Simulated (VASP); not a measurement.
# Pt (Im-3m) in VASP: a series of runs

Pt is run at these levels: r2SCAN; tasks: single point.

Everything below comes from runs of VASP 6.6.1. Logs are shortened: lines on timing, memory, paths and dates and some standing lists are left out, and cuts for length are marked.

### 1 The cell of the first run

The structure is cubic, space group Im-3m (No. 229). The conventional cell has a = 3.168 Å, b = 3.168 Å, c = 3.168 Å, α = 90.00°, β = 90.00°, γ = 90.00°. Pt (site symmetry m-3m) has 14 Pt at 2.74 to 3.17 Å within 3.6 Å.

This isn't the form of Pt at room conditions, which is fcc.

### 2 Single point, r2SCAN, collinear spin, zero start

The input, POSCAR:

```
Pt
1.0
   -1.5842200000      1.5842200000      1.5842200000
    1.5842200000     -1.5842200000      1.5842200000
    1.5842200000      1.5842200000     -1.5842200000
Pt
1
Direct
    0.0000000000      0.0000000000      0.0000000000
```

The input, INCAR.step1:

```
PREC = Accurate
ENCUT = 550
ISMEAR = -1
SIGMA = 0.08
LREAL = F
LASPH = T
NELM = 200
ISPIN = 2
MAGMOM = 0
NUPDOWN = 0.0
LMAXMIX = 4
NBANDS = 15
GGA = PE
ALGO = Normal
EDIFF = 1E-5
LWAVE = T
LCHARG = F
GGA_COMPAT = F
```

The input, INCAR.step2:

```
PREC = Accurate
ENCUT = 550
EDIFF = 1E-6
ISMEAR = -1
SIGMA = 0.08
LREAL = F
LASPH = T
NELM = 200
ALGO = Normal
ISIF = 2
LWAVE = F
LCHARG = F
ISPIN = 2
MAGMOM = 0
LORBIT = 11
NUPDOWN = 0.0
LMAXMIX = 4
METAGGA = R2SCAN
LMIXTAU = T
NBANDS = 15
ISTART = 1
GGA_COMPAT = F
```

The input, KPOINTS:

```
regular mesh
0
Gamma
  13 13 13
```

Potentials or basis: VASP PAW PBE potentials, release 64 (Pt).

The run is started by

```console
> cat potpaw_PBE.64/Pt/POTCAR > POTCAR
> cp INCAR.step1 INCAR
> mpirun -np 1 vasp_std > vasp.out
> cp INCAR.step2 INCAR
> mpirun -np 1 vasp_std > vasp.out
```

OUTCAR:

```text
PREC = Accurate
   ENCUT = 550
   EDIFF = 1E-6
   ISMEAR = -1
   LREAL = F
   LASPH = T
   NELM = 200
   ISIF = 2
   ISPIN = 2
   LORBIT = 11
   NUPDOWN = 0.0
   METAGGA = R2SCAN
   ISTART = 1

 ion  position               nearest neighbor table
   1  0.000  0.000  0.000-

  LATTYP: Found a body centered cubic cell.
 ALAT       =     3.1684400000

  Lattice vectors:

 A1 = (  -1.5842200000,   1.5842200000,   1.5842200000)
 A2 = (   1.5842200000,  -1.5842200000,   1.5842200000)
 A3 = (   1.5842200000,   1.5842200000,  -1.5842200000)

Analysis of symmetry for initial positions (statically):
=====================================================================
 Subroutine PRICEL returns:
 Original cell was already a primitive cell.

 Routine SETGRP: Setting up the symmetry group for a
 body centered cubic supercell.

 Subroutine GETGRP returns: Found 48 space group operations
 (whereof 48 operations were pure point group operations)
 out of a pool of 48 trial point group operations.

The static configuration has the point symmetry O_h .

Analysis of symmetry for dynamics (positions and initial velocities):
=====================================================================
 Subroutine PRICEL returns:
 Original cell was already a primitive cell.

 Routine SETGRP: Setting up the symmetry group for a
 body centered cubic supercell.

 Subroutine GETGRP returns: Found 48 space group operations
 (whereof 48 operations were pure point group operations)
 out of a pool of 48 trial point group operations.

The dynamic configuration has the point symmetry O_h .

Analysis of structural, dynamic, and magnetic symmetry:
=====================================================================
 Subroutine PRICEL returns:
 Original cell was already a primitive cell.

 Routine SETGRP: Setting up the symmetry group for a
 body centered cubic supercell.

 Subroutine GETGRP returns: Found 48 space group operations
 (whereof 48 operations were pure point group operations)
 out of a pool of 48 trial point group operations.

The overall configuration has the point symmetry O_h .

 Subroutine INISYM returns: Found 48 space group operations
 (whereof 48 operations are pure point group operations),
 and found     1 'primitive' translations

----------------------------------------------------------------------------------------

                                     Primitive cell

  volume of cell :      15.9040

  direct lattice vectors                    reciprocal lattice vectors
    -1.584220000  1.584220000  1.584220000     0.000000000  0.315612731  0.315612731
     1.584220000 -1.584220000  1.584220000     0.315612731  0.000000000  0.315612731
     1.584220000  1.584220000 -1.584220000     0.315612731  0.315612731  0.000000000

  length of vectors
     2.743949530  2.743949530  2.743949530     0.446343804  0.446343804  0.446343804

  position of ions in fractional coordinates (direct lattice)
[... 124 lines left out ...]

  energy without entropy =      -51.38199694  energy(sigma->0) =      -51.39326803

 E-fermi :   9.9093     XC(G=0): -14.2275

 val. band max:        9.8583750436   @ k =  -0.3846  -0.4615   0.1538
 cond. band min:       9.9132384702   @ k =  -0.3846  -0.4615   0.2308
 fundamental gap:      0.0548634265
 Fermi energy:         9.9092950660

 spin component 1

 k-point     1 :       0.0000    0.0000    0.0000
  band No.  band energies     occupation
      1       0.1790      1.00000
      2       6.2722      1.00000
      3       6.2722      1.00000
      4       6.2722      1.00000
      5       8.7466      1.00000
      6       8.7466      1.00000
      7      27.9329      0.00000
      8      27.9329      0.00000
      9      27.9329      0.00000
     10      38.2649      0.00000
     11      38.2649      0.00000
     12      38.3548      0.00000
     13      38.3548      0.00000
     14      38.3548      0.00000
[... 403 lines left out ...]
      4       8.5190      1.00000
      5       8.8955      1.00000
      6      10.1147      0.07127
      7      22.4120      0.00000
      8      25.5090      0.00000
      9      26.8868      0.00000
     10      31.7055      0.00000
     11      37.2598      0.00000
     12      38.1936      0.00000
     13      38.1939      0.00000
     14      42.8963      0.00000
     15      42.9718      0.00000

 [... further k-points ...]

 spin component 2

 k-point     1 :       0.0000    0.0000    0.0000
  band No.  band energies     occupation
      1       0.1790      1.00000
      2       6.2722      1.00000
      3       6.2722      1.00000
      4       6.2722      1.00000
      5       8.7466      1.00000
      6       8.7466      1.00000
      7      27.9329      0.00000
      8      27.9329      0.00000
      9      27.9329      0.00000
     10      38.2649      0.00000
     11      38.2649      0.00000
     12      38.3548      0.00000
     13      38.3548      0.00000
     14      38.3548      0.00000
[... 403 lines left out ...]
      4       8.5190      1.00000
      5       8.8955      1.00000
      6      10.1147      0.07127
      7      22.4120      0.00000
      8      25.5090      0.00000
      9      26.8868      0.00000
     10      31.7055      0.00000
     11      37.2598      0.00000
     12      38.1936      0.00000
     13      38.1939      0.00000
     14      42.8963      0.00000
     15      42.9718      0.00000

 [... further k-points ...]

------------------------ aborting loop because EDIFF is reached ----------------------------------------

  FORCE on cell =-STRESS in cart. coord.  units (eV):
  Direction    XX          YY          ZZ          XY          YZ          ZX
  --------------------------------------------------------------------------------------
  -------------------------------------------------------------------------------------
  Total       -0.5734356     -0.5734356     -0.5734356      0.0000000     -0.0000000      0.0000000
  in kB      -57.7681882    -57.7681882    -57.7681882      0.0000000     -0.0000000      0.0000000
  external PRESSURE =     -57.7681882 kB  Pullay stress =       0.0000000 kB

 VOLUME and BASIS-vectors are now :
 -----------------------------------------------------------------------------
  energy-cutoff  :      550.00
  volume of cell :       15.90
      direct lattice vectors                 reciprocal lattice vectors
    -1.584220000  1.584220000  1.584220000     0.000000000  0.315612731  0.315612731
     1.584220000 -1.584220000  1.584220000     0.315612731  0.000000000  0.315612731
     1.584220000  1.584220000 -1.584220000     0.315612731  0.315612731  0.000000000

 POSITION                                       TOTAL-FORCE (eV/Angst)
 -----------------------------------------------------------------------------------
      0.00000      0.00000      0.00000        -0.000000      0.000000     -0.000000
 -----------------------------------------------------------------------------------
    total drift:                               -0.000000      0.000000     -0.000000

  FREE ENERGIE OF THE ION-ELECTRON SYSTEM (eV)
  ---------------------------------------------------
  free  energy   TOTEN  =       -51.4045391133 eV

  energy  without entropy=      -51.3819969373  energy(sigma->0) =      -51.39326803

 total charge

# of ion       s       p       d       tot
------------------------------------------
    1        0.619   0.513   8.056   9.189

 magnetization (x)

# of ion       s       p       d       tot
------------------------------------------
    1        0.000   0.000   0.000   0.000
```

OUTCAR.step1:

```text
PREC = Accurate
   ENCUT = 550
   ISMEAR = -1
   LREAL = F
   LASPH = T
   NELM = 200
[... 1104 lines left out ...]

 POSITION                                       TOTAL-FORCE (eV/Angst)
 -----------------------------------------------------------------------------------
      0.00000      0.00000      0.00000        -0.000000     -0.000000     -0.000000
 -----------------------------------------------------------------------------------
    total drift:                               -0.000000      0.000000     -0.000000

  FREE ENERGIE OF THE ION-ELECTRON SYSTEM (eV)
  ---------------------------------------------------
  free  energy   TOTEN  =        -6.0066172692 eV

  energy  without entropy=       -5.9817523783  energy(sigma->0) =       -5.99418482
```

It took 2.4 min on 1 thread of Intel Xeon 8481C, shared host; peak memory 0.18 GiB.

Results:

| Item | Value |
| --- | --- |
| Free energy | -51.4045 eV |
| Pressure | -5.8 GPa |
| Net moment | 0.00 μB per cell |
| Valence electrons inside the program's atomic spheres | Pt 9.19 |

Caveat: the cell stands under tension; the PAW data sets were made with another functional, which shifts forces and pressure a little; spin-orbit coupling is left out, which moves the levels of the heavy elements; the total moment is fixed, so each spin has its own Fermi level.

### 3 Single point, r2SCAN, collinear spin

POSCAR is that of step 2.

The input, INCAR.step1:

```
SYSTEM = Pt
ALGO = Normal ; EDIFF = 1E-5
ENCUT = 550 ; GGA = PE
GGA_COMPAT = .False. ; ISMEAR = -1
ISPIN = 2 ; LASPH = .True.
LCHARG = .False. ; LMAXMIX = 4
LREAL = .False. ; LWAVE = .True.
MAGMOM = 0.6 ; NBANDS = 15
NELM = 200 ; PREC = Accurate
SIGMA = 0.08
```

The input, INCAR.step2:

```
SYSTEM = Pt
ALGO = Normal ; EDIFF = 1E-6
ENCUT = 550 ; GGA_COMPAT = .False.
ISIF = 2 ; ISMEAR = -1
ISPIN = 2 ; ISTART = 1
LASPH = .True. ; LCHARG = .False.
LMAXMIX = 4 ; LMIXTAU = .True.
LORBIT = 11 ; LREAL = .False.
LWAVE = .False. ; MAGMOM = 0.6
METAGGA = R2SCAN ; NBANDS = 15
NELM = 200 ; PREC = Accurate
SIGMA = 0.08
```

The input, KPOINTS:

```
k-points
0
Gamma
  13 13 13
  0 0 0
```

Potentials or basis: VASP PAW PBE potentials, release 64 (Pt).

The run is started by

```console
> cat potpaw_PBE.64/Pt/POTCAR > POTCAR
> cp INCAR.step1 INCAR
> mpirun -np 1 vasp_std > vasp.out
> cp INCAR.step2 INCAR
> mpirun -np 1 vasp_std > vasp.out
```

Wall time 3.8 min (1 thread of Intel Xeon 8481C, shared host); peak memory 0.18 GiB.

It converged, with:

| Quantity | Value |
| --- | --- |
| Free energy | -51.4045 eV |
| Pressure | -5.8 GPa |
| Band gap on the k mesh | zero (filled and empty bands overlap) |
| Net moment | 0.00 μB per cell |
| Valence electrons inside the program's atomic spheres | Pt 9.19 |

Levels at points of the mesh, in eV from the Fermi level:
Spin up:
| k point | band 1 | band 2 | band 3 | band 4 | band 5 | band 6 | band 7 | band 8 | band 9 | band 10 |
| --- | --- | --- | --- | --- | --- | --- | --- | --- | --- | --- |
| (0.00, 0.00, 0.00) | -9.73 | -3.64 | -3.64 | -3.64 | -1.16 | -1.16 | 18.02 | 18.02 | 18.02 | 28.36 |
Spin down:
| k point | band 1 | band 2 | band 3 | band 4 | band 5 | band 6 | band 7 | band 8 | band 9 | band 10 |
| --- | --- | --- | --- | --- | --- | --- | --- | --- | --- | --- |
| (0.00, 0.00, 0.00) | -9.73 | -3.64 | -3.64 | -3.64 | -1.16 | -1.16 | 18.02 | 18.02 | 18.02 | 28.36 |

Caveat: the cell stands under tension; the PAW data sets were made with another functional, which shifts forces and pressure a little; spin-orbit coupling is left out, which moves the levels of the heavy elements.

### 4 Single point, r2SCAN, collinear spin

POSCAR is that of step 3.

The input, INCAR.step1:

```
SYSTEM = Pt
PREC = Accurate
ENCUT = 550
ISMEAR = -1
SIGMA = 0.08
LREAL = .False.
LASPH = .True.
NELM = 200
ISPIN = 2
MAGMOM = 0.35
NUPDOWN = 0.35
LMAXMIX = 4
NBANDS = 15
GGA = PE
ALGO = Normal
EDIFF = 1E-5
LWAVE = .True.
LCHARG = .False.
GGA_COMPAT = .False.
```

The input, INCAR.step2:

```
SYSTEM = Pt
PREC = Accurate
ENCUT = 550
EDIFF = 1E-6
ISMEAR = -1
SIGMA = 0.08
LREAL = .False.
LASPH = .True.
NELM = 200
ALGO = Normal
ISIF = 2
LWAVE = .False.
LCHARG = .False.
ISPIN = 2
MAGMOM = 0.35
LORBIT = 11
NUPDOWN = 0.35
LMAXMIX = 4
METAGGA = R2SCAN
LMIXTAU = .True.
NBANDS = 15
ISTART = 1
GGA_COMPAT = .False.
```

The input, KPOINTS:

```
Automatic mesh
0
Gamma
  13 13 13
  0 0 0
```

The run is started by

```console
> cat potpaw_PBE.64/Pt/POTCAR > POTCAR
> cp INCAR.step1 INCAR
> mpirun -np 1 vasp_std > vasp.out
> cp INCAR.step2 INCAR
> mpirun -np 1 vasp_std > vasp.out
```

Wall time 2.6 min (1 thread of Intel Xeon 8481C, shared host); peak memory 0.18 GiB.

The run converged. Its results:

* Free energy: -51.3721 eV
* Pressure: -4.8 GPa
* Net moment: 0.35 μB per cell
* Site moments: Pt +0.34 μB
* Valence electrons inside the program's atomic spheres: Pt 9.19

Caveat: the cell stands under tension; the PAW data sets were made with another functional, which shifts forces and pressure a little; spin-orbit coupling is left out, which moves the levels of the heavy elements; the total moment is fixed, so each spin has its own Fermi level and the state may be an excited one.

### 5 The runs side by side

| spin | fixed moment (μB) | pressure (GPa) | moment (μB) |
| --- | --- | --- | --- |
| collinear, zero start | 0.0 | -5.8 | 0.00 |
| collinear | - | -5.8 | 0.00 |
| collinear | 0.35 | -4.8 | 0.35 |

Alike in all rows: task single point; level r2SCAN; potentials or basis VASP PAW PBE potentials, release 64 (Pt); cell as given; k mesh 13 × 13 × 13; cutoff (eV) 550; smearing fermi-dirac 0.08 eV.

Caveats: the cell stands under tension; the PAW data sets were made with another functional, which shifts forces and pressure a little; spin-orbit coupling is left out, which moves the levels of the heavy elements; the total moment is fixed, so each spin has its own Fermi level (at least some runs); the total moment is fixed, so each spin has its own Fermi level and the state may be an excited one (at least some runs).

Total energies depend on the potentials used, so only differences within one code and one set of settings carry meaning.

The gap in the log of VASP goes by the Fermi energy; the results here count the filled bands.